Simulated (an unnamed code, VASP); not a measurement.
**One calculation of HfOs, two programs**

```xyz
2
Lattice="3.2390 0.0000 0.0000 0.0000 3.2390 0.0000 0.0000 0.0000 3.2390" Properties=species:S:1:pos:R:3 pbc="T T T"
Hf   -0.0972   -0.0972   -0.0972
Os    1.7167    1.7167    1.7167
```

Change from the starting cell: shortest bond scaled by 0.88, LAPW.

Alike in both runs: task single point; functional PBEsol; k mesh 9 × 9 × 9; occupations fermi-dirac, width 0.05 eV; no spin polarisation.

|  | VASP | unnamed code |
| --- | --- | --- |
| version | VASP 6.6.1 | unnamed code |
| potentials or method | VASP PAW PBE potentials, release 64 (Hf_pv, Os), cutoff 520 eV | all-electron LAPW, scalar-relativistic |

VASP gave:

- pressure (GPa): 5.3
- traceless stress, the component that is largest in VASP (GPa): 4.39
- rms of the force components (eV/Å): 1.750

Which values does the unnamed code return?

Pressure (GPa): 6.1; traceless stress, the component that is largest in VASP (GPa): 4.35; rms of the force components (eV/Å): 1.764.

VASP's potentials were made for PBE, not for PBEsol. Atom by atom the forces differ by 0.014 eV/Å (rms over components). The unnamed code ran all-electron here, and VASP with PAW potentials.

Spin-orbit coupling is off throughout.

How long it took:

|  | VASP | unnamed code |
| --- | --- | --- |
| wall time | not given | 140 s |
| run on | 1 core | 1 thread |
| processor | Intel Xeon Platinum 8488C (Sapphire Rapids) | Arm Neoverse V1 |
| launch command | `mpirun -np 1 vasp_std > vasp.out` | `dft run input.yaml --threads 1 --pin off --max-ram 2048MiB --backend cpu --events-out ev --progress --plain --runs-dir out` |

Each time is that of a single run on a host shared with other jobs, which can slow it. A time includes anything else that the run computed. The unnamed code was a development build. These times show the scale of the cost.
